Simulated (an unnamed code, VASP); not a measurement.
**BAs: VASP beside the unnamed code**

File INCAR:

```
PREC     = Accurate       # precision mode
ENCUT    = 600            # plane-wave cutoff, eV
EDIFF    = 1E-6           # SCF threshold, eV
ISMEAR   = 0              # smearing method
SIGMA    = 0.1            # smearing width, eV
LREAL    = F              # projectors in reciprocal space
LASPH    = T              # aspherical terms in the spheres
NELM     = 80             # most SCF steps
ALGO     = Normal         # electronic algorithm
ISIF     = 3              # what is computed and relaxed
LWAVE    = F              # write WAVECAR
LCHARG   = F              # write CHGCAR
GGA      = PE             # functional
IBRION   = 2              # ionic algorithm
NSW      = 100            # ionic steps
EDIFFG   = -0.01          # ionic threshold
```

File KPOINTS:

```
regular mesh
0
Gamma
  12 12 10
```

The input POSCAR:

```
BAs
1.0
    4.1533328331      0.0000000000      0.0000000000
   -2.0766664166      3.5968917438      0.0000000000
    0.0000000000      0.0000000000      4.4985182971
B As
2 2
Direct
    0.3333333333      0.6666666667      0.5000000000
    0.6666666667      0.3333333333      0.5000000000
    0.3333333333      0.6666666667      0.0000000000
    0.6666666667      0.3333333333      0.0000000000
```

Input for the unnamed code:

```yaml
crystal:
  lattice:
    - [4.1533328331, 0.0, 0.0]
    - [-2.0766664166, 3.5968917438, 0.0]
    - [0.0, 0.0, 4.4985182971]
  atoms:
    - { symbol: B, position: [0.3333333333, 0.6666666667, 0.5] }
    - { symbol: B, position: [0.6666666667, 0.3333333333, 0.5] }
    - { symbol: As, position: [0.3333333333, 0.6666666667, 0.0] }
    - { symbol: As, position: [0.6666666667, 0.3333333333, 0.0] }
basis:
  ecutwfc: 420
kpoints:
  mp_grid: { grid: [12, 12, 10] }
hamiltonian:
  xc: pbe
scf:
  occupations: { method: gaussian, width: 0.1 }
output:
  forces: true
  stress: true
  eigenvalues: true
relax:
  adjacent_minimum: "off"
  f_tol: 0.01
  max_steps: 80
  cell: { stress_tol: 0.05 }
```

Alike in both runs: task relaxation of cell and atoms; functional PBE; k mesh 12 × 12 × 10; occupations gaussian, width 0.1 eV; no spin polarisation.

|  | VASP | unnamed code |
| --- | --- | --- |
| version | VASP 6.6.1 | unnamed code |
| potentials or method | VASP PAW PBE potentials, release 64 (B, As) | scalar-relativistic, plane waves, PAW |
| plane-wave cutoff (eV) | 600 | 420 |
| valence electrons in the cell | 16 | 36 |

```tsv
	VASP	unnamed code	unnamed code less VASP
gap on the k mesh at the Fermi level, each at its own relaxed structure (eV)	none	none	-
relaxed volume (Å³/atom)	16.93	16.85	-0.086
relaxed length of the cell vector where the two differ most in proportion (Å)	4.178	4.170	-0.0077
```

A gap of «none» marks a metal or a gap that the smearing closes. VASP's potentials hold 16 valence electrons a cell and the unnamed code's 36, so a difference there can come from the potentials and not from the codes.

Run times:

- unnamed code: 107 s of wall time on 1 thread of an Intel Xeon at 2.5 GHz (Skylake/Cascade Lake), started by `dft run input.yaml --threads 1 --pin off --max-ram 2560MiB --backend cpu --events-out ev --progress --plain --runs-dir out`.

Each time is that of a single run on a host shared with other jobs, which can slow it. The unnamed code's time covers its whole relaxation, of 4 steps. The unnamed code was a development build. These times show the scale of the cost.
